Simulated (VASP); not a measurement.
A run of VASP 6.6.1 is set up as follows.

Contents of INCAR:

```
SYSTEM = SnC4
PREC     = Accurate       ! precision mode
ENCUT    = 600            ! plane-wave cutoff, eV
EDIFF    = 1E-6           ! SCF threshold, eV
ISMEAR   = 0              ! smearing method
SIGMA    = 0.2            ! smearing width, eV
LREAL    = .False.        ! projectors in reciprocal space
LASPH    = .True.         ! aspherical terms in the spheres
NELM     = 120            ! most SCF steps
ALGO     = Normal         ! electronic algorithm
ISIF     = 2              ! what is computed and relaxed
LWAVE    = .False.        ! write WAVECAR
LCHARG   = .True.         ! write CHGCAR
GGA      = PE             ! functional
LELF     = .True.         ! ELF
LVHAR    = .True.       
NBANDS   = 23             ! bands
GGA_COMPAT= .False.
```

The input KPOINTS:

```
Automatic mesh
0
Gamma
  5 5 5
  0 0 0
```

File POSCAR:

```
SnC4
1.0
   -2.9879871280      2.9879871280      3.5861079353
    2.9879871280     -2.9879871280      3.5861079353
    2.9879871280      2.9879871280     -3.5861079353
Sn C
1 4
Direct
    0.5000000000      0.5000000000      0.0000000000
    0.1428348079      0.1428348079      0.8475758820
    0.2952589258      0.2952589258      0.1524241180
    0.8571651921      0.7047410742      0.0000000000
    0.7047410742      0.8571651921      0.0000000000
```

Potentials or basis: VASP PAW PBE potentials, release 64 (Sn_d, C).

Run with:

```console
$ cat potpaw_PBE.64/Sn_d/POTCAR potpaw_PBE.64/C/POTCAR > POTCAR
$ mpirun -np 1 vasp_std > vasp.out
```

(1) Predict the largest force.

(2) What does it give for the band gap on the k mesh?

Results:

(1) 0.046 eV/Å.

(2) 1.31 eV (least direct gap 1.49 eV).

Caveat: spin-orbit coupling is left out, which moves the levels of the heavy elements.

Time and hardware: the PBE single point behind this (5 atoms in its input) needed 64 s of wall time on one MPI rank of Intel Xeon 8481C. The host was shared, so the time is rough.
